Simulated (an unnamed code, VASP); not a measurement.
Two plane-wave programs on P

Contents of INCAR:

```
PREC     = Accurate       # precision mode
ENCUT    = 520            # plane-wave cutoff, eV
EDIFF    = 1E-6           # SCF threshold, eV
ISMEAR   = 0              # smearing method
SIGMA    = 0.1            # smearing width, eV
LREAL    = False          # projectors in reciprocal space
LASPH    = True           # aspherical terms in the spheres
NELM     = 60             # most SCF steps
ALGO     = Normal         # electronic algorithm
ISIF     = 2              # what is computed and relaxed
LWAVE    = False          # write WAVECAR
LCHARG   = False          # write CHGCAR
LDIPOL   = True         
IDIPOL   = 3            
DIPOL    = 0.5 0.5 0.500
GGA      = PE             # functional
IVDW     = 12             # dispersion correction
IBRION   = 2              # ionic algorithm
NSW      = 80             # ionic steps
EDIFFG   = -0.02          # ionic threshold
KPAR     = 4
```

File KPOINTS:

```
Automatic mesh
0
Gamma
  10 8 1
```

File POSCAR:

```
P
1.0
    3.3228293856      0.0000000000      0.0000000000
    0.0000000000      4.1648375045      0.0000000000
    0.0000000000      0.0000000000     27.3633915253
P
12
Direct
    0.0000000000      0.5718894424      0.2740888312
    0.5000000000      0.9281105576      0.2740888312
    0.5000000000      0.0718894424      0.3533493981
    0.0000000000      0.4281105576      0.3533493981
    0.5000000000      0.5718894424      0.4603697165
    0.0000000000      0.9281105576      0.4603697165
    0.0000000000      0.0718894424      0.5396302835
    0.5000000000      0.4281105576      0.5396302835
    0.0000000000      0.5718894424      0.6466506019
    0.5000000000      0.9281105576      0.6466506019
    0.5000000000      0.0718894424      0.7259111688
    0.0000000000      0.4281105576      0.7259111688
```

Input for the unnamed code:

```yaml
crystal:
  lattice:
    - [3.3228293856, 0.0, 0.0]
    - [0.0, 4.1648375045, 0.0]
    - [0.0, 0.0, 27.3633915253]
  atoms:
    - { symbol: P, position: [0.0, 0.5718894424, 0.2740888312] }
    - { symbol: P, position: [0.5, 0.9281105576, 0.2740888312] }
    - { symbol: P, position: [0.5, 0.0718894424, 0.3533493981] }
    - { symbol: P, position: [0.0, 0.4281105576, 0.3533493981] }
    - { symbol: P, position: [0.5, 0.5718894424, 0.4603697165] }
    - { symbol: P, position: [0.0, 0.9281105576, 0.4603697165] }
    - { symbol: P, position: [0.0, 0.0718894424, 0.5396302835] }
    - { symbol: P, position: [0.5, 0.4281105576, 0.5396302835] }
    - { symbol: P, position: [0.0, 0.5718894424, 0.6466506019] }
    - { symbol: P, position: [0.5, 0.9281105576, 0.6466506019] }
    - { symbol: P, position: [0.5, 0.0718894424, 0.7259111688] }
    - { symbol: P, position: [0.0, 0.4281105576, 0.7259111688] }
basis:
  ecutwfc: 420
kpoints:
  mp_grid: { grid: [10, 8, 1] }
hamiltonian:
  xc: pbe
  dispersion: d3bj
scf:
  occupations: { method: gaussian, width: 0.1 }
output:
  forces: true
  eigenvalues: true
  write_density: true
  write_potential: true
  elf: true
  volumetric_format: npy
relax:
  adjacent_minimum: "off"
  f_tol: 0.02
  max_steps: 60
efield:
  axis: 3
  dipole_correction: true
```

Alike in both runs: task relaxation of the atoms; functional PBE; dispersion D3(BJ); k mesh 10 × 8 × 1; occupations gaussian, width 0.1 eV; no spin polarisation.

```csv
,VASP,unnamed code
version,VASP 6.6.1,unnamed code
potentials or method,"VASP PAW PBE potentials, release 64 (P)","scalar-relativistic, plane waves, PAW"
plane-wave cutoff (eV),520,420
valence electrons in the cell,60,60
```

|  | VASP | unnamed code | unnamed code less VASP |
| --- | --- | --- | --- |
| gap on the k mesh at the Fermi level, each at its own relaxed structure (eV) | 0.10 | 0.14 | +0.037 |

Cost of the runs:

- unnamed code: 119 s of wall time on 1 thread of an AMD EPYC 7R13 (Zen 3), started by `dft run input.yaml --threads 1 --pin off --max-ram 2560MiB --backend cpu --events-out ev --progress --plain --runs-dir out`.

Each run was timed once on a shared host, so it is rough. The unnamed code's time covers its whole relaxation, of 3 steps. The unnamed code was a development build.
